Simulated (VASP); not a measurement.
Y3AlN4:

```
Y Al N
1.0
     3.56369    0.00000    0.00000
     0.00000    5.03982    0.00000
     0.00000    0.00000    7.12738
Y Al N
3 1 4
Cartesian
  1.7818 2.5199 1.7818
  0.0000 0.0000 3.5637
  1.7818 2.5199 5.3455
  0.0000 0.0000 0.0000
  0.0000 2.5199 3.5637
  1.7818 0.0000 5.3455
  0.0000 2.5199 0.0000
  1.7818 0.0000 1.7818
```

```yaml
Program: VASP 6.6.1
Task: relaxation of cell and atoms
Functional: PBE
Potentials_or_basis: VASP PAW PBE potentials, release 64 (Y_sv, Al, N)
Cutoff: 600 eV
k_mesh: 6 × 4 × 4
Occupations: gaussian, width 0.1 eV
Spin: no spin polarisation
```

At the start: pressure -19.3 GPa; volume 16.00 Å³/atom.

Where does the relaxation end?

Over 11 steps the energy falls by 211.3 meV/atom and the volume is 13.41 Å³/atom (-16.2 %); space group Pmmm (No. 47, to 0.1 Å) before and after.

Step by step:
| step | energy change (eV) | largest force (eV/Å) | pressure (GPa) | volume (Å³) |
| --- | --- | --- | --- | --- |
| 1 | 0.0000 | 0.8764 | -19.26 | 128.01 |
| 2 | -0.5748 | 2.0057 | 26.43 | 95.57 |
| 3 | -1.4554 | 1.3137 | 0.16 | 108.02 |
| 4 | -1.4558 | 1.3319 | 0.78 | 107.65 |
| 5 | -1.6064 | 0.8552 | 0.85 | 107.11 |
| 6 | -1.6588 | 0.6398 | 1.41 | 106.50 |
| 7 | -1.6766 | 0.2979 | -1.73 | 108.27 |
| 8 | -1.6876 | 0.0876 | -0.58 | 107.60 |
| 9 | -1.6897 | 0.0339 | 0.63 | 106.84 |
| 10 | -1.6903 | 0.0501 | 0.19 | 107.09 |
| 11 | -1.6906 | 0.0215 | -0.05 | 107.28 |

Final structure:
```
Y Al N
1.0
     3.33549    0.00000    0.00000
     0.00000    4.82171    0.00000
     0.00000    0.00000    6.67036
Y Al N
3 1 4
Direct
  0.50000 0.50000 0.24031
  0.00000 0.00000 0.50000
  0.50000 0.50000 0.75969
  0.00000 0.00000 0.00000
  0.00000 0.50000 0.50000
  0.50000 0.00000 0.77473
  0.00000 0.50000 0.00000
  0.50000 0.00000 0.22527
```

Caveat: the volume moved by over 15 % at a fixed basis, so the end points are rough.

Cost: the PBE cell relaxation behind this (8 atoms in its input) needed 15 min on one MPI rank of Intel Xeon 6975P-C (Granite Rapids). The command was `mpirun -np 1 vasp_std > vasp.out`. The host was shared, so the time is rough.
